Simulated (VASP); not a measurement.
A run of VASP 6.6.1:

File POSCAR:

```
MgSe
1.0
   -0.0256385189      2.9781292348      3.0037677537
    2.9781292348     -0.0256385189      3.0037677537
    2.9524907159      2.9524907159      0.0000000000
Mg Se
1 1
Direct
   -0.0015031667     -0.0015031667      0.0015031667
    0.2515031667      0.2515031667      0.2484968333
```

Contents of INCAR.step1:

```
PREC     = Accurate       # precision mode
ENCUT    = 660            # plane-wave cutoff, eV
ISMEAR   = 0              # smearing method
SIGMA    = 0.02           # smearing width, eV
LREAL    = False          # projectors in reciprocal space
LASPH    = True           # aspherical terms in the spheres
NELM     = 120            # most SCF steps
NBANDS   = 11             # bands
GGA      = PE             # functional
ALGO     = Normal         # electronic algorithm
EDIFF    = 1E-5           # SCF threshold, eV
LWAVE    = True           # write WAVECAR
LCHARG   = False          # write CHGCAR
GGA_COMPAT= False
```

File INCAR.step2:

```
PREC     = Accurate       # precision mode
ENCUT    = 660            # plane-wave cutoff, eV
EDIFF    = 1E-6           # SCF threshold, eV
ISMEAR   = 0              # smearing method
SIGMA    = 0.02           # smearing width, eV
LREAL    = False          # projectors in reciprocal space
LASPH    = True           # aspherical terms in the spheres
NELM     = 120            # most SCF steps
ALGO     = Normal         # electronic algorithm
ISIF     = 2              # what is computed and relaxed
LWAVE    = False          # write WAVECAR
LCHARG   = False          # write CHGCAR
METAGGA  = R2SCAN         # meta-GGA
LMIXTAU  = True         
NBANDS   = 11             # bands
ISTART   = 1            
GGA_COMPAT= False
```

KPOINTS

```
regular mesh
0
Gamma
  6 6 6
```

Potentials or basis: VASP PAW PBE potentials, release 64 (Mg, Se).

Command:

```sh
$ cat potpaw_PBE.64/Mg/POTCAR potpaw_PBE.64/Se/POTCAR > POTCAR
$ cp INCAR.step1 INCAR
$ mpirun -np 1 vasp_std > vasp.out
$ cp INCAR.step2 INCAR
$ mpirun -np 1 vasp_std > vasp.out
```

Hardware: 1 thread of Intel Xeon 8259CL, with other jobs on the host.

Task: Estimate the wall time of this run.

Result: It took 2.7 min on 1 thread of Intel Xeon 8259CL (shared host), peak memory 0.24 GiB. Counts: k points 46.
